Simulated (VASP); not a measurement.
Input of a VASP 6.6.1 run:

The input INCAR:

```
SYSTEM = SiH9C2N
PREC = Accurate
ENCUT = 520
EDIFF = 1E-6
ISMEAR = 0
SIGMA = 0.005
LREAL = .False.
LASPH = .True.
NELM = 120
ALGO = Normal
ISIF = 2
LWAVE = .False.
LCHARG = .False.
GGA = PS
NBANDS = 25
GGA_COMPAT = .False.
NELMDL = -8
```

File KPOINTS:

```
Automatic mesh
0
Gamma
  1 1 1
  0 0 0
```

File POSCAR:

```
SiH9C2N
1.0
   14.9492078395      0.0000000000      0.0000000000
    0.0000000000     15.4492078395      0.0000000000
    0.0000000000      0.0000000000     15.9492078395
Si N C H
1 1 2 9
Direct
    0.5534159100      0.4547585600      0.5766532600
    0.5105106400      0.5027623700      0.4873616000
    0.5137211000      0.5961447900      0.4769735700
    0.4379032900      0.4618864600      0.4415193700
    0.6410231500      0.4970135500      0.5955299800
    0.4962302400      0.4624795700      0.6540536400
    0.5647375800      0.3604475000      0.5588771900
    0.5715249000      0.6231409600      0.5104533600
    0.4527573900      0.6288579600      0.5005099000
    0.5207577800      0.6128524000      0.4100388800
    0.4407255000      0.3912892900      0.4490970500
    0.4434822200      0.4764334300      0.3739897200
    0.3710989900      0.4840993500      0.4624829600
```

Potentials or basis: VASP PAW PBE potentials, release 64 (Si, N, C, H).

The run is started by

```bash
$ cat potpaw_PBE.64/Si/POTCAR potpaw_PBE.64/N/POTCAR potpaw_PBE.64/C/POTCAR potpaw_PBE.64/H/POTCAR > POTCAR
$ mpirun -np 1 vasp_gam > vasp.out
```

Task: What does it give for the largest force?

Result: 0.323 eV/Å.

Task: Predict the gap between the frontier levels.

Result: 4.39 eV.

Forces on the atoms (eV/Å):
```
Si  -0.091  0.098 -0.165
N   -0.071  0.034  0.005
C   -0.037 -0.318  0.036
C    0.225  0.162  0.166
H    0.052  0.033  0.006
H   -0.029  0.002  0.052
H    0.002 -0.060 -0.018
H    0.111  0.046  0.067
H   -0.097  0.052  0.042
H    0.014  0.024 -0.123
H    0.012 -0.135  0.016
H    0.017  0.026 -0.120
H   -0.106  0.037  0.037
```

Caveat: the PAW data sets were made with another functional, which shifts forces and pressure a little.

The PBEsol single point behind this (13 atoms in its input) needed 7.2 min (wall time) on one MPI rank of Intel Xeon 8481C. The host was shared, so the time is rough.
